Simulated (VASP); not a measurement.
Write the native input for VASP 6.6.1 that does the following.

```
Task                    : single point
Functional              : PBE
Potentials or basis     : VASP PAW PBE potentials, release 64 (V_sv)
Cutoff                  : 400 eV
k mesh                  : 15 × 15 × 1
Occupations             : fermi-dirac, width 0.08 eV
Spin                    : no spin polarisation
Dipole correction       : yes
k mesh for the DOS      : 23 × 23 × 1
Occupations for the DOS : tetrahedron
Further INCAR settings  : ALGO = Normal; EDIFF = 1e-06; NELMDL = -8
```

V, a slab with vacuum:

```
V
1.0
     2.59627    0.00000    0.00000
    -0.86542    2.44779    0.00000
     0.00000    0.00000   16.00000
V
1
Direct
  0.00000 0.00000 0.50000
```

These files were run (other wordings do the same):

POSCAR

```
V
1.0
    2.5962697459      0.0000000000      0.0000000000
   -0.8654232486      2.4477865908      0.0000000000
    0.0000000000      0.0000000000     16.0000000000
V
1
Direct
    0.0000000000      0.0000000000      0.5000000000
```

INCAR.step1

```
SYSTEM = V
PREC = Accurate
ENCUT = 400
EDIFF = 1E-6
ISMEAR = -1
SIGMA = 0.08
LREAL = .False.
LASPH = .True.
NELM = 120
ALGO = Normal
ISIF = 2
LWAVE = .False.
LCHARG = .True.
LMAXMIX = 4
LDIPOL = .True.
IDIPOL = 3
DIPOL = 0.5 0.5 0.500
GGA = PE
NBANDS = 12
GGA_COMPAT = .False.
NEDOS = 2001
LORBIT = 11
NELMDL = -8
```

KPOINTS.step1

```
regular mesh
0
Gamma
  15 15 1
  0 0 0
```

INCAR.step2

```
SYSTEM = V
PREC = Accurate
ENCUT = 400
EDIFF = 1E-6
ISMEAR = -5
SIGMA = 0.08
LREAL = .False.
LASPH = .True.
NELM = 120
ALGO = Normal
ISIF = 2
LWAVE = .False.
LCHARG = .False.
LMAXMIX = 4
LDIPOL = .True.
IDIPOL = 3
DIPOL = 0.5 0.5 0.500
GGA = PE
LORBIT = 11
NEDOS = 2001
ICHARG = 11
GGA_COMPAT = .False.
NELMDL = -8
```

KPOINTS.step2

```
regular mesh
0
Gamma
  23 23 1
  0 0 0
```

Potentials or basis: VASP PAW PBE potentials, release 64 (V_sv).

Launch:

```sh
$ cat potpaw_PBE.64/V_sv/POTCAR > POTCAR
$ cp INCAR.step1 INCAR
$ cp KPOINTS.step1 KPOINTS
$ mpirun -np 1 vasp_std > vasp.out
$ cp INCAR.step2 INCAR
$ cp KPOINTS.step2 KPOINTS
$ mpirun -np 1 vasp_std > vasp.out
```

It gave:

* Valence electrons inside the program's atomic spheres: V 11.41

Run time: 70 s on 1 thread of Intel(R) Xeon(R) Platinum 8488C (Sapphire Rapids) (shared host), peak memory 0.24 GiB.
